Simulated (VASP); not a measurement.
Here is a VASP 6.6.1 calculation.

Contents of INCAR:

```
SYSTEM = RbTl4Ag3
ALGO = Normal
EDIFF = 1E-6
ENCUT = 630
GGA = PE
GGA_COMPAT = .FALSE.
ISIF = 2
ISMEAR = -1
LASPH = .TRUE.
LCHARG = .TRUE.
LDAU = .TRUE.
LDAUJ = 0 0 0
LDAUL = -1 -1 2
LDAUPRINT = 1
LDAUTYPE = 2
LDAUU = 0 0 4
LELF = .TRUE.
LMAXMIX = 4
LREAL = .FALSE.
LVHAR = .TRUE.
LWAVE = .FALSE.
NBANDS = 69
NELM = 200
PREC = Accurate
SIGMA = 0.0653
```

Contents of KPOINTS:

```
k-points
0
G
  5 5 5
  0 0 0
```

The input POSCAR:

```
RbTl4Ag3
1.0
    4.5304280000      0.0000000000      0.0000000000
   -2.2652140000      3.9234690000      0.0000000000
   -2.2652140000      1.3078230000     12.4673120000
Rb Tl Ag
1 4 3
Direct
    0.5000000000      0.5000000000      0.5000000000
    0.0864700000      0.9135300000      0.2594100000
    0.9135300000      0.0864700000      0.7405900000
    0.3024200000      0.6975800000      0.9072600000
    0.6975800000      0.3024200000      0.0927400000
    0.2310000000      0.7690000000      0.6930000000
    0.7690000000      0.2310000000      0.3070000000
    0.0000000000      0.0000000000      0.0000000000
```

Potentials or basis: VASP PAW PBE potentials, release 64 (Rb_sv, Tl_d, Ag_sv_GW).

The run is started by

```bash
$ cat potpaw_PBE.64/Rb_sv/POTCAR potpaw_PBE.64/Tl_d/POTCAR potpaw_PBE.64/Ag_sv_GW/POTCAR > POTCAR
$ mpirun -np 1 vasp_std > vasp.out
```

Q: Predict the largest force.

A: 1.334 eV/Å.

Q: What does it give for the pressure?

A: 7.9 GPa.

Eigenvalues of the final occupation matrices:
| site | spin | trace | eigenvalues |
| --- | --- | --- | --- |
| site 6 d | 1 | 4.31 | 0.86 0.86 0.86 0.87 0.87 |
| site 6 d | 2 | 4.31 | 0.86 0.86 0.86 0.87 0.87 |
| site 7 d | 1 | 4.31 | 0.86 0.86 0.86 0.87 0.87 |
| site 7 d | 2 | 4.31 | 0.86 0.86 0.86 0.87 0.87 |
| site 8 d | 1 | 4.30 | 0.85 0.85 0.86 0.87 0.87 |
| site 8 d | 2 | 4.30 | 0.85 0.85 0.86 0.87 0.87 |

Caveat: the cell stands under pressure; spin-orbit coupling is left out, which moves the levels of the heavy elements; U without spin polarisation on a metal has little footing; the U is typed as a test and isn't derived for this compound; forces of over 1 eV/Å act on the atoms, so gaps and moduli don't describe the material at rest.

Time and hardware: the PBE+U single point behind this (8 atoms in its input) took 6.4 min on one MPI rank of AMD EPYC 9R45 (Zen 5). The host was shared, so the time is rough.
